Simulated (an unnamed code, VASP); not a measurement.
Two plane-wave programs on Cu

POSCAR

```
Cu
1.0
    2.5340966698      0.0000000000      0.0000000000
   -1.2670483349      2.1945920917      0.0000000000
    0.0000000000      0.0000000000      4.1125710000
Cu
2
Direct
    0.3333333333      0.6666666667      0.2500000000
    0.6666666667      0.3333333333      0.7500000000
```

The input INCAR.step1:

```
PREC = Accurate
ENCUT = 900
ISMEAR = 0
SIGMA = 0.1
LREAL = False
LASPH = True
NELM = 120
NBANDS = 26
GGA = PE
ALGO = Normal
EDIFF = 1E-5
LWAVE = True
LCHARG = False
GGA_COMPAT = False
```

File INCAR.step2:

```
PREC = Accurate
ENCUT = 900
EDIFF = 1E-6
ISMEAR = 0
SIGMA = 0.1
LREAL = False
LASPH = True
NELM = 120
ALGO = Normal
ISIF = 2
LWAVE = False
LCHARG = False
METAGGA = R2SCAN
LMIXTAU = True
NBANDS = 26
ISTART = 1
GGA_COMPAT = False
```

Contents of KPOINTS:

```
regular mesh
0
Gamma
  3 3 2
```

Input for the unnamed code:

```yaml
crystal:
  lattice:
    - [2.5340966698, 0.0, 0.0]
    - [-1.2670483349, 2.1945920917, 0.0]
    - [0.0, 0.0, 4.112571]
  atoms:
    - { symbol: Cu, position: [0.3333333333, 0.6666666667, 0.25] }
    - { symbol: Cu, position: [0.6666666667, 0.3333333333, 0.75] }
basis:
  ecutwfc: 500
kpoints:
  mp_grid: { grid: [3, 3, 2] }
  band_path: { path: [VBM, CBM], npoints: 5 }
hamiltonian:
  xc: r2scan
scf:
  occupations: { method: gaussian, width: 0.1 }
  n_extra_bands: 1
  mixing: { beta: 0.037, ndim: 3 }
  initial_density: { chi_scale: 0, normalization: atom }
  max_iter: 72
output:
  forces: true
  stress: true
  eigenvalues: true
```

Alike in both runs: task single point; functional r2SCAN; k mesh 3 × 3 × 2; occupations gaussian, width 0.1 eV; no spin polarisation.

|  | VASP | unnamed code |
| --- | --- | --- |
| version | VASP 6.6.1 | unnamed code |
| potentials or method | VASP PAW PBE potentials, release 64 (Cu_sv_GW) | scalar-relativistic, plane waves, PAW |
| plane-wave cutoff (eV) | 900 | 500 |
| valence electrons in the cell | 38 | 38 |

VASP gave:

```
gap on the k mesh at the Fermi level (eV)                     : none
pressure (GPa)                                                : -1.9
traceless stress, the component that is largest in VASP (GPa) : 1.36
```

Which values does the unnamed code return?

gap on the k mesh at the Fermi level (eV): none; pressure (GPa): -0.4; traceless stress, the component that is largest in VASP (GPa): 0.28.

VASP's potentials were made for PBE, not for r2SCAN. A gap of «none» marks a metal or a gap that the smearing closes. With one functional, cell and mesh, what is left measures potentials, basis and numerics. The unnamed code's warnings: band edges overlap.

The k mesh is coarse, so the values compare programs but aren't converged.

Run times:

- unnamed code: 12 s of wall time on 1 thread (processor not recorded), started by `dft run input.yaml --threads 1 --pin off --max-ram 1331MiB --backend cpu --events-out ev --progress --plain --runs-dir out`.

Each run was timed once on a host shared with other jobs, which can slow it. A run may also have computed things that aren't shown. The unnamed code was a development build. These times show the scale of the cost.
